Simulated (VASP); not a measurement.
Runs of VASP 6.6.1 on Li3TeH. The structure is that of space group Pm-3m (No. 221), or close to it. The cells are those of the table. 

| level | cell | cutoff (eV) | gap on the mesh (eV) | pressure (GPa) |
| --- | --- | --- | --- | --- |
| PBE | a = 4.275 Å, 5 atoms | 750 | 2.89 | (b) |
| PBE | a = 4.198 Å, 5 atoms | 750 | 2.90 | -0.2 |
| PBE | a = 4.107 Å, 5 atoms | 750 | 2.91 | 2.3 |
| PBE | a = 4.150 Å, 5 atoms | 750 | 2.91 | 1.0 |
| r2SCAN | a = 4.112 Å, 5 atoms | 830 | (c) | (a) |
| PBE | a = 4.234 Å, 5 atoms | 750 | 2.90 | -1.0 |

Alike in all rows: task single point; potentials or basis VASP PAW PBE potentials, release 64 (Li_sv, Te, H); no spin polarisation; k mesh 6 × 6 × 6; smearing gaussian 0.01 eV.

Problem. Fill in the values left out.

Solution. (a) 2.1; (b) -1.9; (c) 3.53.

Caveats: spin-orbit coupling is left out, which moves the levels of the heavy elements; the PAW data sets were made with another functional, which shifts forces and pressure a little (at least some runs).

A k mesh can miss the band edges, and the runs leave out spin-orbit coupling on Te.

Wall-clock times with 5 atoms in the input: PBE single point (5 runs), 33 to 50 s each; r2SCAN single point, 5.1 min. They ran on one MPI rank of Intel Xeon (Emerald Rapids) or Intel Xeon 8481C. Launch command: `mpirun -np 1 vasp_std > vasp.out`. Each time covers all that its run computed. The hosts were shared, so the times are rough.
